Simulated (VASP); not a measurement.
Here is a VASP 6.6.1 calculation.

File INCAR:

```
SYSTEM = Fe
  PREC = Accurate
  ENCUT = 520
  EDIFF = 1E-6
  ISMEAR = -1
  SIGMA = 0.05
  LREAL = .False.
  LASPH = .True.
  NELM = 80
  ALGO = Normal
  ISIF = 2
  LWAVE = .False.
  LCHARG = .True.
  GGA = PE
  LELF = .True.
  LVHAR = .True.
  NBANDS = 10
```

KPOINTS

```
Automatic mesh
0
Gamma
  7 7 7
  0 0 0
```

Contents of POSCAR:

```
Fe
1.0
    0.0000000000      1.7975000000      1.7975000000
    1.7975000000      0.0000000000      1.7975000000
    1.7975000000      1.7975000000      0.0000000000
Fe
1
Direct
    0.0000000000      0.0000000000      0.0000000000
```

Potentials or basis: VASP PAW PBE potentials, release 64 (Fe).

Run with:

```sh
$ cat potpaw_PBE.64/Fe/POTCAR > POTCAR
$ mpirun -np 1 vasp_std > vasp.out
```

Task: What does it give for the band gap on the k mesh?

Result: Zero (bands 4 and 5 overlap by 1.36 eV).

Task: Estimate the pressure.

Result: -25.9 GPa.

Caveat: the k points lie up to 0.43 Å⁻¹ apart, too coarse for converged energies and pressures of a metal; the run has no spin polarisation. Spin polarisation is off, so any magnetic state and its effect on volume and gap are missing.

The PBE single point behind this needed 3.8 s on one MPI rank of AMD EPYC 9R14 (Zen 4). The host was shared with other jobs.
